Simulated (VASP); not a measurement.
# Na (I4/mmm) in VASP: relaxation of cell and atoms with PBE

Aim: the relaxation of cell and atoms of Na with PBE.

Everything below comes from runs of VASP 6.6.1. Logs are shortened: lines on timing, memory, paths and dates and some standing lists are left out, and cuts for length are marked.

**1. The cell of the first run**

The structure is tetragonal, space group I4/mmm (No. 139). The conventional cell has a = 4.313 Å, b = 4.313 Å, c = 3.981 Å, α = 90.00°, β = 90.00°, γ = 90.00°. Within 4.8 Å of Na (site symmetry 4/mmm) lie 14 Na at 3.64 to 4.31 Å.

**2. Relaxation of cell and atoms, PBE**

Contents of INCAR:

```
PREC = Accurate ; ENCUT = 600
EDIFF = 1E-6 ; ISMEAR = 0
SIGMA = 0.1 ; LREAL = F
LASPH = T ; NELM = 80
ALGO = Normal ; ISIF = 3
LWAVE = F ; LCHARG = F
GGA = PE ; IBRION = 2
NSW = 80 ; EDIFFG = -0.01
```

Contents of KPOINTS:

```
Automatic mesh
0
Gamma
  14 14 14
```

Contents of POSCAR:

```
Na
1.0
   -2.1565761271      2.1565761271      1.9903181639
    2.1565761271     -2.1565761271      1.9903181639
    2.1565761271      2.1565761271     -1.9903181639
Na
1
Direct
    0.0000000000      0.0000000000      0.0000000000
```

Potentials or basis: VASP PAW PBE potentials, release 64 (Na_pv).

The run is started by

```bash
$ cat potpaw_PBE.64/Na_pv/POTCAR > POTCAR
$ mpirun -np 1 vasp_std > vasp.out
```

OUTCAR:

```text
PREC = Accurate
   ENCUT = 600
   EDIFF = 1E-6
   ISMEAR = 0
   LREAL = F
   LASPH = T
   NELM = 80
   ISIF = 3
   GGA = PE
   IBRION = 2
   NSW = 80
   EDIFFG = -0.01

 ion  position               nearest neighbor table
   1  0.000  0.000  0.000-

  LATTYP: Found a body centered tetragonal cell.
 ALAT       =     4.3131522542
 C/A-ratio  =     0.9229065178

  Lattice vectors:

 A1 = (  -2.1565761271,   2.1565761271,   1.9903181639)
 A2 = (   2.1565761271,  -2.1565761271,   1.9903181639)
 A3 = (   2.1565761271,   2.1565761271,  -1.9903181639)

Analysis of symmetry for initial positions (statically):
=====================================================================
 Subroutine PRICEL returns:
 Original cell was already a primitive cell.

 Routine SETGRP: Setting up the symmetry group for a
 body centered tetragonal supercell.

 Subroutine GETGRP returns: Found 16 space group operations
 (whereof 16 operations were pure point group operations)
 out of a pool of 16 trial point group operations.

The static configuration has the point symmetry D_4h.

Analysis of symmetry for dynamics (positions and initial velocities):
=====================================================================
 Subroutine PRICEL returns:
 Original cell was already a primitive cell.

 Routine SETGRP: Setting up the symmetry group for a
 body centered tetragonal supercell.

 Subroutine GETGRP returns: Found 16 space group operations
 (whereof 16 operations were pure point group operations)
 out of a pool of 16 trial point group operations.

The dynamic configuration has the point symmetry D_4h.

 Subroutine INISYM returns: Found 16 space group operations
 (whereof 16 operations are pure point group operations),
 and found     1 'primitive' translations

----------------------------------------------------------------------------------------

                                     Primitive cell

  volume of cell :      37.0265

  direct lattice vectors                    reciprocal lattice vectors
    -2.156576127  2.156576127  1.990318164     0.000000000  0.231848991  0.251216117
     2.156576127 -2.156576127  1.990318164     0.231848991  0.000000000  0.251216117
     2.156576127  2.156576127 -1.990318164     0.231848991  0.231848991  0.000000000

  length of vectors
     3.641841235  3.641841235  3.641841235     0.341853027  0.341853027  0.327883988

  position of ions in fractional coordinates (direct lattice)
     0.000000000  0.000000000  0.000000000

  ion indices of the primitive-cell ions
   primitive index   ion index
                 1           1

----------------------------------------------------------------------------------------

 KPOINTS: Automatic mesh

Automatic generation of k-mesh.
 Grid dimensions read from file:
 generate k-points for:   14   14   14

 Generating k-lattice:

  Cartesian coordinates                     Fractional coordinates (reciprocal lattice)
     0.000000000  0.016560642  0.017944008     0.071428571  0.000000000  0.000000000
     0.016560642  0.000000000  0.017944008     0.000000000  0.071428571  0.000000000
     0.016560642  0.016560642  0.000000000     0.000000000  0.000000000  0.071428571

  Length of vectors
     0.024418073  0.024418073  0.023420285

  Shift w.r.t. Gamma in fractional coordinates (k-lattice)
     0.000000000  0.000000000  0.000000000

 Subroutine IBZKPT returns following result:
 ===========================================

 Found    244 irreducible k-points:

 Following reciprocal coordinates:
            Coordinates               Weight
  0.000000  0.000000  0.000000      1.000000
  0.071429 -0.000000  0.000000      8.000000
  0.142857 -0.000000  0.000000      8.000000
  0.214286 -0.000000  0.000000      8.000000
  0.285714  0.000000 -0.000000      8.000000
  0.357143 -0.000000  0.000000      8.000000
[... 16 lines left out ...]
  0.214286  0.142857  0.000000     16.000000
  0.285714  0.142857  0.000000     16.000000
 [... further k-points ...]
   k-points           NKPTS =    244   k-points in BZ     NKDIM =    244   number of bands    NBANDS=      7
   number of dos      NEDOS =    301   number of ions     NIONS =      1
   total plane-waves  NPLWV =  27000
   dimension x,y,z NGX =    30 NGY =   30 NGZ =   30
   dimension x,y,z NGXF=    60 NGYF=   60 NGZF=   60
   ions per type =               1
   NGX,Y,Z   is equivalent  to a cutoff of  13.69, 13.69, 13.69 a.u.
   NGXF,Y,Z  is equivalent  to a cutoff of  27.39, 27.39, 27.39 a.u.
 SYSTEM =  unknown system
   PREC   = accura    normal or accurate (medium, high low for compatibility)
   ISTART =      0    job   : 0-new  1-cont  2-samecut
   ICHARG =      2    charge: 1-file 2-atom 10-const
   ISPIN  =      1    spin polarized calculation?
   LNONCOLLINEAR =      F non collinear calculations
   LSORBIT =      F    spin-orbit coupling
   LASPH  =      T    aspherical Exc in radial PAW
   ENCUT  =  600.0 eV  44.10 Ry    6.64 a.u.   7.27  7.27  7.27*2*pi/ulx,y,z
   NELM   =     80;   NELMIN=  2; NELMDL= -5     # of ELM steps
   EDIFF  = 0.1E-05   stopping-criterion for ELM
   LREAL  =      F    real-space projection
   EDIFFG = -.1E-01   stopping-criterion for IOM
   NSW    =     80    number of steps for IOM
   IBRION =      2    ionic relax: 0-MD 1-quasi-New 2-CG
   NFREE  =      1    steps in history (QN), initial steepest desc. (CG)
   ISIF   =      3    stress and relaxation
   ISYM   =      2    0-nonsym 1-usesym 2-fastsym
   POTIM  = 0.5000    time-step for ionic-motion
   TEBEG  =    0.0;   TEEND  =   0.0 temperature during run
   PSTRESS=    0.0 pullay stress
   NELECT =       7.0000    total number of electrons
   NUPDOWN=      -1.0000    fix difference up-down
   EMIN   =  10.00;   EMAX   =-10.00  energy-range for DOS
   EFERMI =   0.00;   METHOD = LEGACY
   ISMEAR =     0;   SIGMA  =   0.10  broadening in eV -4-tet -1-fermi 0-gaus
   EFERMI_NEDOS =   21; number of points for ismear=-14 and -15
   IALGO  =     38    algorithm
   IMIX   =      4    mixing-type and parameters
     AMIX     =   0.40;   BMIX     =  1.00
     AMIX_MAG =   1.60;   BMIX_MAG =  1.00
  volume/ion in A,a.u.               =      37.03       249.87
  Fermi-wavevector in a.u.,A,eV,Ry     =   0.939587  1.775561 12.011536  0.882823
  Thomas-Fermi vector in A             =   2.066914
   LORBIT       =      0    0 simple, 1 ext, 2 COOP (PROOUT), +10 PAW based schemes
   GGA     = PE    functional components
   LHFCALC =     F    Hartree Fock is set to
   AEXX    =    0.0000 exact exchange contribution
   IVDW    =     0    specifies the selected vdW correction
   LEPSILON=     F    determine dielectric tensor
   LRPA    =     F    only Hartree local field effects (RPA)
 conjugate gradient relaxation of ions
 non-spin polarized calculation
 Gauss-broadening in eV      SIGMA  =   0.10
  energy-cutoff  :      600.00
  volume of cell :       37.03
 maximum number of plane-waves:      1268
 NGX is ok and might be reduce to    30
   NGX = 15   NGY = 15   NGZ = 15

--------------------------------------- Ionic step        1  -------------------------------------------

 number of electron       7.0000002 magnetization

 Free energy of the ion-electron system (eV)
  ---------------------------------------------------
  ext. energy  EPLUGINS =         0.00000000
  ---------------------------------------------------
  free energy    TOTEN  =        -1.31176656 eV

  energy without entropy =       -1.31001447  energy(sigma->0) =       -1.31089052

------------------------ aborting loop because EDIFF is reached ----------------------------------------

  FORCE on cell =-STRESS in cart. coord.  units (eV):
  Direction    XX          YY          ZZ          XY          YZ          ZX
  --------------------------------------------------------------------------------------
  -------------------------------------------------------------------------------------
  Total       -0.0210511     -0.0210511      0.0204444      0.0000000      0.0000000      0.0000000
  in kB       -0.9109047     -0.9109047      0.8846544      0.0000000      0.0000000      0.0000000
  external PRESSURE =      -0.3123850 kB  Pullay stress =       0.0000000 kB
[... 195 lines left out ...]
  energy  without entropy=       -1.3101713014  energy(sigma->0) =       -1.31117903

--------------------------------------- Ionic step        7  -------------------------------------------

 number of electron       6.9999998 magnetization

 Free energy of the ion-electron system (eV)
  ---------------------------------------------------
  ext. energy  EPLUGINS =         0.00000000
  ---------------------------------------------------
  free energy    TOTEN  =        -1.31225240 eV

  energy without entropy =       -1.31003470  energy(sigma->0) =       -1.31114355

 E-fermi :   0.3302     XC(G=0):  -6.5153

 val. band max:        0.2986852969   @ k =   0.5000   0.3571   0.0714
 cond. band min:       0.3558553608   @ k =  -0.2857  -0.2857   0.1429
 fundamental gap:      0.0571700639
 Fermi energy:         0.3302462297

 k-point     1 :       0.0000    0.0000    0.0000
  band No.  band energies     occupation
      1     -24.5548      2.00000
      2     -24.5545      2.00000
      3     -24.5545      2.00000
      4      -2.9452      2.00000
      5      11.6844      0.00000
      6      12.3425      0.00000
      7      12.3425      0.00000
[... 221 lines left out ...]
 k-point    24 :       0.2857    0.1429    0.0000
  band No.  band energies     occupation
      1     -24.5839      2.00000
      2     -24.5657      2.00000
      3     -24.5574      2.00000
      4      -0.4100      2.00000
      5       4.2645      0.00000
      6       6.5558      0.00000
      7       8.9202      0.00000

 [... further k-points ...]

------------------------ aborting loop because EDIFF is reached ----------------------------------------

  FORCE on cell =-STRESS in cart. coord.  units (eV):
  Direction    XX          YY          ZZ          XY          YZ          ZX
  --------------------------------------------------------------------------------------
  -------------------------------------------------------------------------------------
  Total        0.0012205      0.0012205      0.0016360      0.0000000      0.0000000      0.0000000
  in kB        0.0530138      0.0530138      0.0710647      0.0000000      0.0000000      0.0000000
  external PRESSURE =       0.0590307 kB  Pullay stress =       0.0000000 kB
[... 16 lines left out ...]
  FREE ENERGIE OF THE ION-ELECTRON SYSTEM (eV)
  ---------------------------------------------------
  free  energy   TOTEN  =        -1.3122524033 eV

  energy  without entropy=       -1.3100347031  energy(sigma->0) =       -1.31114355

 reached required accuracy - stopping structural energy minimisation
```

Run time: 3.8 min. Hardware: 1 thread of Oxide Virtual Turin-like, shared host; peak memory 0.18 GiB.

Results:

```yaml
Free_energy: -1.3123 eV
Relaxed_volume: 36.88 Å³/atom
Relaxed_cell: a = 3.634 Å, b = 3.634 Å, c = 3.634 Å, α = 108.34°, β = 108.34°, γ = 111.75°
Space_group_after_relaxing_to_0.1_Å: I4/mmm (No. 139)
Energy_gained_by_relaxing: 0.5 meV/atom
Ionic_steps: 7
Pressure_after_relaxing: 0.0 GPa
Band_gap_on_the_k_mesh: zero (an odd number of electrons rules out a gap without spin polarisation)
```

Step by step:
```csv
step,energy change (eV),largest force (eV/Å),pressure (GPa),volume (Å³)
1,0.0000,0.0000,-0.03,37.03
2,-0.0001,0.0000,0.00,36.99
3,-0.0002,0.0000,0.01,36.87
4,-0.0003,0.0000,0.05,36.64
5,-0.0003,0.0000,0.08,36.55
6,-0.0004,0.0000,0.05,36.67
7,-0.0005,0.0000,0.01,36.88
```

Final structure:
```yaml
crystal:
  lattice:
    - [-2.12691, 2.12691, 2.03841]
    - [2.12691, -2.12691, 2.03841]
    - [2.12691, 2.12691, -2.03841]
  atoms:
    - { symbol: Na, position: [0.00000, 0.00000, 0.00000] }
```

Levels at points of the mesh, in eV from the Fermi level:
```tsv
k point	band 1	band 2	band 3	band 4	band 5	band 6	band 7
(0.00, 0.00, 0.00)	-24.89	-24.88	-24.88	-3.28	11.35	12.01	12.01
(0.50, 0.00, 0.00)	-24.92	-24.90	-24.89	0.83	1.31	8.07	9.03
(0.50, 0.50, 0.00)	-24.92	-24.90	-24.88	0.67	1.11	8.62	9.59
(0.50, 0.50, 0.50)	-24.91	-24.91	-24.91	4.36	4.69	4.69	4.69
```

The gap in the log of VASP goes by the Fermi energy; the results here count the filled bands.